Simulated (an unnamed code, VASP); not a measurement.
## Two plane-wave programs on InSb

Contents of INCAR:

```
SYSTEM = InSb
PREC     = Accurate       ! precision mode
ENCUT    = 400            ! plane-wave cutoff, eV
EDIFF    = 1E-6           ! SCF threshold, eV
ISMEAR   = 0              ! smearing method
SIGMA    = 0.05           ! smearing width, eV
LREAL    = .False.        ! projectors in reciprocal space
LASPH    = .True.         ! aspherical terms in the spheres
NELM     = 120            ! most SCF steps
ALGO     = Normal         ! electronic algorithm
ISIF     = 2              ! what is computed and relaxed
LWAVE    = .False.        ! write WAVECAR
LCHARG   = .True.         ! write CHGCAR
LDIPOL   = .True.       
IDIPOL   = 3            
DIPOL    = 0.5 0.5 0.369
GGA      = PE             ! functional
IVDW     = 12             ! dispersion correction
LELF     = .True.         ! ELF
LVHAR    = .True.       
LVACPOTAV= .True.       
NBANDS   = 26             ! bands
GGA_COMPAT= .False.      
NELMDL   = -8
```

KPOINTS

```
regular mesh
0
Gamma
  6 6 1
  0 0 0
```

The input POSCAR:

```
InSb
1.0
    4.6453219063      0.0000000000      0.0000000000
   -2.3226609532      4.0229667796      0.0000000000
    0.0000000000      0.0000000000     19.0491162848
In Sb
2 2
Direct
    0.3333333333      0.6666666667      0.2768925374
    0.4444444444      0.5555555556      0.5012892011
    0.6666666667      0.3333333333      0.2362314310
    0.7777777778      0.2222222222      0.4606280948
```

Input for the unnamed code:

```yaml
crystal:
  lattice:
    - [4.6453219063, 0.0, 0.0]
    - [-2.3226609532, 4.0229667796, 0.0]
    - [0.0, 0.0, 19.0491162848]
  atoms:
    - { symbol: In, position: [0.3333333333, 0.6666666667, 0.2768925374] }
    - { symbol: Sb, position: [0.6666666667, 0.3333333333, 0.236231431] }
    - { symbol: In, position: [0.4444444444, 0.5555555556, 0.5012892011] }
    - { symbol: Sb, position: [0.7777777778, 0.2222222222, 0.4606280948] }
basis:
  ecutwfc: 420
kpoints:
  mp_grid: { grid: [6, 6, 1] }
hamiltonian:
  xc: pbe
  pseudopotentials: { kind: paw, paw: { folder: soft_1 } }
  dispersion: d3bj
scf:
  occupations: { method: gaussian, width: 0.05 }
output:
  forces: true
  eigenvalues: true
efield:
  axis: 3
  dipole_correction: true
  ramp_width: 0.04
```

Alike in both runs: task single point; functional PBE; dispersion D3(BJ); k mesh 6 × 6 × 1; occupations gaussian, width 0.05 eV; no spin polarisation.

|  | VASP | unnamed code |
| --- | --- | --- |
| version | VASP 6.6.1 | unnamed code |
| potentials or method | VASP PAW PBE potentials, release 64 (In_d, Sb), cutoff 400 eV | scalar-relativistic, plane waves, PAW |
| valence electrons in the cell | 36 | 56 |

|  | VASP | unnamed code | unnamed code less VASP |
| --- | --- | --- | --- |
| gap on the k mesh at the Fermi level (eV) | 0.21 | 0.23 | +0.020 |
| least direct gap on the mesh (eV) | 0.34 | 0.35 | +0.011 |
| rms of the force components (eV/Å) | 0.099 | 0.097 | -0.0022 |

VASP's potentials hold 36 valence electrons a cell and the unnamed code's 56, so a difference there can come from the potentials and not from the codes.

Spin-orbit coupling is off throughout.

Time and hardware:

- unnamed code: 7.8 s of wall time on 1 thread of an Intel Xeon Platinum 8559C (Emerald Rapids), started by `dft run input.yaml --threads 1 --pin off --max-ram 3072MiB --backend cpu --events-out ev --progress --plain --runs-dir out`.

Each time is that of a single run on a shared host, so it is rough. A time includes anything else that the run computed. The unnamed code was a development build.
